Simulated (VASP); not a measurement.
# Cu (P6_3/mmc) in VASP: notebook, part 2 of 4

VASP 6.6.1. The steps go on from the part before.

## Step 3: Single point, BLYP+D3(BJ)

This run uses another cell than the first one, of 11.14 Å³/atom.

Input file INCAR:

```
SYSTEM = Cu
  AGGAC = 1.0
  AGGAX = 1.0
  ALDAC = 0.0
  ALDAX = 1.0
  ALGO = Normal
  EDIFF = 1E-6
  ENCUT = 600
  GGA = B5
  GGA_COMPAT = .False.
  ISIF = 2
  ISMEAR = 0
  IVDW = 12
  LASPH = .True.
  LCHARG = .False.
  LREAL = .False.
  LWAVE = .False.
  NBANDS = 30
  NELM = 120
  PREC = Accurate
  SIGMA = 0.05
  VDW_A1 = 0.4298
  VDW_A2 = 4.2359
  VDW_S6 = 1.0
  VDW_S8 = 2.6996
```

Input file KPOINTS:

```
k-points
0
Gamma
  9 9 3
  0 0 0
```

Input file POSCAR:

```
Cu
1.0
    2.4996045617      0.0000000000      0.0000000000
   -1.2498022809      2.1647210498      0.0000000000
    0.0000000000      0.0000000000      8.2329985404
Cu
4
Direct
    0.0000000000      0.0000000000      0.0000000000
    0.3333333333      0.6666666667      0.2500000000
    0.0000000000      0.0000000000      0.5000000000
    0.6666666667      0.3333333333      0.7500000000
```

Potentials or basis: VASP PAW PBE potentials, release 64 (Cu).

The run is started by

```bash
$ cat potpaw_PBE.64/Cu/POTCAR > POTCAR
$ mpirun -np 1 vasp_std > vasp.out
```

OUTCAR:

```text
SYSTEM = Cu
   EDIFF = 1E-6
   ENCUT = 600
   GGA = B5
   ISIF = 2
   ISMEAR = 0
   IVDW = 12
   LASPH = .True.
   LREAL = .False.
   NELM = 120
   PREC = Accurate
 IVDW          = 12

 ion  position               nearest neighbor table
   1  0.000  0.000  0.000-   2 2.51   4 2.51   2 2.51   4 2.51   4 2.51   2 2.51
   2  0.333  0.667  0.250-   1 2.51   3 2.51   1 2.51   3 2.51   1 2.51   3 2.51
   3  0.000  0.000  0.500-   2 2.51   4 2.51   2 2.51   4 2.51   4 2.51   2 2.51
   4  0.667  0.333  0.750-   1 2.51   3 2.51   1 2.51   3 2.51   1 2.51   3 2.51

  LATTYP: Found a hexagonal cell.
 ALAT       =     2.4996045617
 C/A-ratio  =     3.2937204014

  Lattice vectors:

 A1 = (   2.4996045617,   0.0000000000,   0.0000000000)
 A2 = (  -1.2498022809,   2.1647210498,   0.0000000000)
 A3 = (   0.0000000000,   0.0000000000,   8.2329985404)

Analysis of symmetry for initial positions (statically):
=====================================================================
 Subroutine PRICEL returns:
 Original cell was already a primitive cell.

 Routine SETGRP: Setting up the symmetry group for a
 hexagonal supercell.

 Subroutine GETGRP returns: Found 24 space group operations
 (whereof 12 operations were pure point group operations)
 out of a pool of 24 trial point group operations.

The static configuration has the point symmetry D_3d.
 The point group associated with its full space group is D_6h.

Analysis of symmetry for dynamics (positions and initial velocities):
=====================================================================
 Subroutine PRICEL returns:
 Original cell was already a primitive cell.

 Routine SETGRP: Setting up the symmetry group for a
 hexagonal supercell.

 Subroutine GETGRP returns: Found 24 space group operations
 (whereof 12 operations were pure point group operations)
 out of a pool of 24 trial point group operations.

The dynamic configuration has the point symmetry D_3d.
 The point group associated with its full space group is D_6h.

 Subroutine INISYM returns: Found 24 space group operations
 (whereof 12 operations are pure point group operations),
 and found     1 'primitive' translations

----------------------------------------------------------------------------------------

                                     Primitive cell

  volume of cell :      44.5483

  direct lattice vectors                    reciprocal lattice vectors
     2.499604562  0.000000000  0.000000000     0.400063280  0.230976642  0.000000000
    -1.249802281  2.164721050  0.000000000     0.000000000  0.461953285  0.000000000
     0.000000000  0.000000000  8.232998540     0.000000000  0.000000000  0.121462429

  length of vectors
     2.499604562  2.499604562  8.232998540     0.461953285  0.461953285  0.121462429

  position of ions in fractional coordinates (direct lattice)
     0.000000000  0.000000000  0.000000000
     0.333333333  0.666666667  0.250000000
     0.000000000  0.000000000  0.500000000
     0.666666667  0.333333333  0.750000000

  ion indices of the primitive-cell ions
   primitive index   ion index
                 1           1
                 2           2
                 3           3
                 4           4

----------------------------------------------------------------------------------------

 KPOINTS: k-points
[... 24 lines left out ...]
            Coordinates               Weight
  0.000000  0.000000  0.000000      1.000000
  0.111111 -0.000000  0.000000      6.000000
  0.222222 -0.000000  0.000000      6.000000
  0.333333 -0.000000  0.000000      6.000000
  0.444444 -0.000000  0.000000      6.000000
  0.111111  0.111111  0.000000      6.000000
[... 16 lines left out ...]
  0.333333  0.222222  0.333333     24.000000
  0.333333  0.333333  0.333333      4.000000
   k-points           NKPTS =     24   k-points in BZ     NKDIM =     24   number of bands    NBANDS=     30
   number of dos      NEDOS =    301   number of ions     NIONS =      4
   total plane-waves  NPLWV =  28000
   dimension x,y,z NGX =    20 NGY =   20 NGZ =   70
   dimension x,y,z NGXF=    40 NGYF=   40 NGZF=  140
   ions per type =               4
   NGX,Y,Z   is equivalent  to a cutoff of  13.30, 13.30, 14.13 a.u.
   NGXF,Y,Z  is equivalent  to a cutoff of  26.60, 26.60, 28.27 a.u.
 SYSTEM =  Cu
   PREC   = accura    normal or accurate (medium, high low for compatibility)
   ISTART =      0    job   : 0-new  1-cont  2-samecut
   ICHARG =      2    charge: 1-file 2-atom 10-const
   ISPIN  =      1    spin polarized calculation?
   LNONCOLLINEAR =      F non collinear calculations
   LSORBIT =      F    spin-orbit coupling
   LASPH  =      T    aspherical Exc in radial PAW
   ENCUT  =  600.0 eV  44.10 Ry    6.64 a.u.   4.99  4.99 16.44*2*pi/ulx,y,z
   NELM   =    120;   NELMIN=  2; NELMDL= -5     # of ELM steps
   EDIFF  = 0.1E-05   stopping-criterion for ELM
   LREAL  =      F    real-space projection
   EDIFFG = 0.1E-04   stopping-criterion for IOM
   NSW    =      0    number of steps for IOM
   IBRION =     -1    ionic relax: 0-MD 1-quasi-New 2-CG
   NFREE  =      0    steps in history (QN), initial steepest desc. (CG)
   ISIF   =      2    stress and relaxation
   ISYM   =      2    0-nonsym 1-usesym 2-fastsym
   POTIM  = 0.5000    time-step for ionic-motion
   TEBEG  =    0.0;   TEEND  =   0.0 temperature during run
   PSTRESS=    0.0 pullay stress
   NELECT =      44.0000    total number of electrons
   NUPDOWN=      -1.0000    fix difference up-down
   EMIN   =  10.00;   EMAX   =-10.00  energy-range for DOS
   EFERMI =   0.00;   METHOD = LEGACY
   ISMEAR =     0;   SIGMA  =   0.05  broadening in eV -4-tet -1-fermi 0-gaus
   EFERMI_NEDOS =   21; number of points for ismear=-14 and -15
   IALGO  =     38    algorithm
   IMIX   =      4    mixing-type and parameters
     AMIX     =   0.40;   BMIX     =  1.00
     AMIX_MAG =   1.60;   BMIX_MAG =  1.00
  volume/ion in A,a.u.               =      11.14        75.16
  Fermi-wavevector in a.u.,A,eV,Ry     =   1.630354  3.080923 36.165030  2.658055
  Thomas-Fermi vector in A             =   2.722669
   LORBIT       =      0    0 simple, 1 ext, 2 COOP (PROOUT), +10 PAW based schemes
   GGA     = B5    functional components
   LHFCALC =     F    Hartree Fock is set to
   AEXX    =    0.0000 exact exchange contribution
   IVDW    =    12    specifies the selected vdW correction
   LEPSILON=     F    determine dielectric tensor
   LRPA    =     F    only Hartree local field effects (RPA)
 non-spin polarized calculation
 Gauss-broadening in eV      SIGMA  =   0.05
  energy-cutoff  :      600.00
  volume of cell :       44.55
 maximum number of plane-waves:      1512
 NGX is ok and might be reduce to    20

 number of electron      44.0000012 magnetization

 Free energy of the ion-electron system (eV)
  ---------------------------------------------------
  ext. energy  EPLUGINS =         0.00000000
  ---------------------------------------------------
  free energy    TOTEN  =       -11.53908979 eV

  energy without entropy =      -11.53709213  energy(sigma->0) =      -11.53809096

 E-fermi :   8.8169     XC(G=0): -12.4938

 val. band max:        8.7809864819   @ k =   0.2222   0.2222   0.0000
 cond. band min:       8.8422961913   @ k =   0.2222   0.2222   0.0000
 fundamental gap:      0.0613097094
 Fermi energy:         8.8169152890

 k-point     1 :       0.0000    0.0000    0.0000
  band No.  band energies     occupation
      1      -0.8785      2.00000
      2       1.2888      2.00000
      3       1.2970      2.00000
      4       3.3517      2.00000
      5       5.2582      2.00000
      6       5.2678      2.00000
[... 781 lines left out ...]
     29      16.8333      0.00000
     30      18.5529      0.00000

------------------------ aborting loop because EDIFF is reached ----------------------------------------

 Edisp (eV)   -5.60949

 E8    (eV) :    -4.0919

  FORCE on cell =-STRESS in cart. coord.  units (eV):
  Direction    XX          YY          ZZ          XY          YZ          ZX
  --------------------------------------------------------------------------------------
  -------------------------------------------------------------------------------------
  Total       0.20769     0.20769     0.21094    -0.00000    -0.00000     0.00000
  in kB       7.46971     7.46971     7.58653    -0.00000    -0.00000     0.00000
  external pressure =        7.51 kB  Pullay stress =        0.00 kB

 VOLUME and BASIS-vectors are now :
 -----------------------------------------------------------------------------
  energy-cutoff  :      600.00
  volume of cell :       44.55
      direct lattice vectors                 reciprocal lattice vectors
     2.499604562  0.000000000  0.000000000     0.400063280  0.230976642  0.000000000
    -1.249802281  2.164721050  0.000000000     0.000000000  0.461953285  0.000000000
     0.000000000  0.000000000  8.232998540     0.000000000  0.000000000  0.121462429

 POSITION                                       TOTAL-FORCE (eV/Angst)
 -----------------------------------------------------------------------------------
      0.00000      0.00000      0.00000         0.000000      0.000000     -0.000000
     -0.00000      1.44315      2.05825        -0.000000      0.000000     -0.000000
      0.00000      0.00000      4.11650         0.000000      0.000000     -0.000000
      1.24980      0.72157      6.17475         0.000000     -0.000000      0.000000
 -----------------------------------------------------------------------------------
    total drift:                                0.000000     -0.000000      0.000000

  FREE ENERGIE OF THE ION-ELECTRON SYSTEM (eV)
  ---------------------------------------------------
  free  energy   TOTEN  =       -17.1485781599 eV

  energy  without entropy=      -17.1465805001  energy(sigma->0) =      -17.14757933
```

Wall time 66 s (1 thread of Intel Xeon 6975P-C (Granite Rapids), shared host); peak memory 0.18 GiB.

Results:

| Property | Result |
| --- | --- |
| Free energy | -17.1486 eV |
| Pressure | 0.8 GPa |
| Band gap on the k mesh | zero (bands 22 and 23 overlap by 5.46 eV) |
| Dispersion energy per atom | -1.402 eV |

Levels at points of the mesh, in eV from the Fermi level:
```csv
k point,band 18,band 19,band 20,band 21,band 22,band 23,band 24,band 25,band 26,band 27
"(0.00, 0.00, 0.00)",-2.28,-2.28,-2.12,-2.12,-1.81,-1.81,-1.05,3.91,12.82,12.82
```

Caveat: the dispersion term is far too large for a dense solid, which distorts pressure and volume; the PAW data sets were made with another functional, which shifts forces and pressure a little.

(Part 2 of 4 ends here.)

The gap in the log of VASP goes by the Fermi energy; the results here count the filled bands.